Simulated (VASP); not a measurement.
Slab: PtSe2, a slab with vacuum.

```
CELL_PARAMETERS angstrom
3.70279 0.00000 0.00000
-1.85139 3.20671 0.00000
0.00000 0.00000 30.06206
ATOMIC_POSITIONS crystal
Pt 0.00000 0.00000 0.29938
Se 0.33333 0.66667 0.34324
Se 0.66667 0.33333 0.25553
```

Base run:

| Property | Result |
| --- | --- |
| Program | VASP 6.6.1 |
| Functional | r2SCAN |
| Potentials or basis | VASP PAW PBE potentials, release 64 (Pt, Se) |
| Cutoff | 520 eV |
| k mesh | 12 × 12 × 1 |
| Occupations | gaussian, width 0.01 eV |
| Spin | no spin polarisation |

Its results: band gap on the k mesh 1.60 eV, indirect (least direct gap 1.88 eV); largest force 0.009 eV/Å.

The run is repeated on the same cell with these changes: functional from r2SCAN to LDA; potentials or basis from VASP PAW PBE potentials, release 64 (Pt, Se) to VASP PAW LDA potentials, release 64 (Pt, Se). What comes out?

Band gap on the k mesh 1.31 eV, indirect (least direct gap 1.61 eV); largest force 0.492 eV/Å.

Caveats: spin-orbit coupling is left out, which moves the levels of the heavy elements; the PAW data sets were made with another functional, which shifts forces and pressure a little (some runs).

A k mesh can miss the band edges.

Wall times with 3 atoms in the input: LDA single point, 2.6 min; r2SCAN single point, 9.6 min. They ran on one MPI rank of Intel Xeon Platinum 8259CL (Skylake/Cascade Lake). Launch command: `mpirun -np 1 vasp_std > vasp.out`. The times give a sense of scale, and aren't a controlled comparison. The hosts were shared with other jobs, which can slow a run.
